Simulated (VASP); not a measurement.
# AlGa3N4: single point with PBE

AlGa3N4:

```
Al Ga N
1.0
     0.00000   -2.25471   -2.25471
     2.25446    4.51116   -2.25645
     4.50790   -2.25553    2.25553
Al Ga N
1 3 4
Cartesian
  2.2572 0.0010 -2.2557
  2.2363 -2.2579 0.0032
  4.5073 0.0013 -0.0013
  0.0150 0.0012 -0.0012
  5.6680 -1.1505 -1.1042
  1.1598 -1.0957 -1.1590
  3.3234 1.1258 -1.1258
  3.3738 -1.1334 1.1334
```

| Quantity | Value |
| --- | --- |
| Program | VASP 6.6.1 |
| Task | single point |
| Functional | PBE |
| Potentials or basis | VASP PAW PBE potentials, release 64 (Al, Ga_d, N) |
| Cutoff | 600 eV |
| k mesh | 6 × 6 × 4 |
| Occupations | gaussian, width 0.1 eV |
| Spin | no spin polarisation |

| Item | Value |
| --- | --- |
| Pressure | 0.1 GPa |
| Largest force | 0.031 eV/Å |
| Band gap on the k mesh | 2.06 eV |

Forces in eV/Å, atoms in the order of the input:
```
Al   0.011  0.000  0.000
Ga   0.012  0.002 -0.002
Ga   0.020  0.008 -0.008
Ga  -0.017  0.000  0.000
N    0.008  0.000  0.000
N    0.010  0.006 -0.006
N   -0.027  0.004 -0.004
N   -0.017 -0.018  0.018
```

Stress tensor (GPa, compression positive):
```
 0.02 -0.01  0.01
-0.01  0.10  0.06
 0.01  0.06  0.10
```

Levels at points of the mesh, in eV from the valence-band top:
```
           k point  band 27  band 28  band 29  band 30  band 31  band 32  band 33  band 34  band 35  band 36
(0.00, 0.00, 0.00)    -0.91    -0.87    -0.07    -0.03     0.00     2.06     4.93     5.50     5.52     7.58
(0.50, 0.00, 0.00)    -2.56    -2.43    -2.36    -1.43    -1.33     5.61     5.72     6.13     6.37     7.43
(0.00, 0.50, 0.00)    -0.90    -0.68    -0.54    -0.31    -0.31     3.37     4.24     4.34     5.14     7.04
(0.00, 0.00, 0.50)    -1.36    -0.93    -0.92    -0.70    -0.66     4.45     4.68     6.22     6.34     7.34
(0.50, 0.00, 0.50)    -2.44    -1.78    -1.67    -0.88    -0.85     3.31     4.84     5.35     5.50     6.68
(0.00, 0.50, 0.50)    -1.68    -1.60    -1.52    -0.61    -0.39     4.88     5.02     5.12     5.55     7.30
```

Wall time 4.3 min on 1 thread of Oxide Virtual Turin-like Processor, on a shared host, peak memory 0.32 GiB.
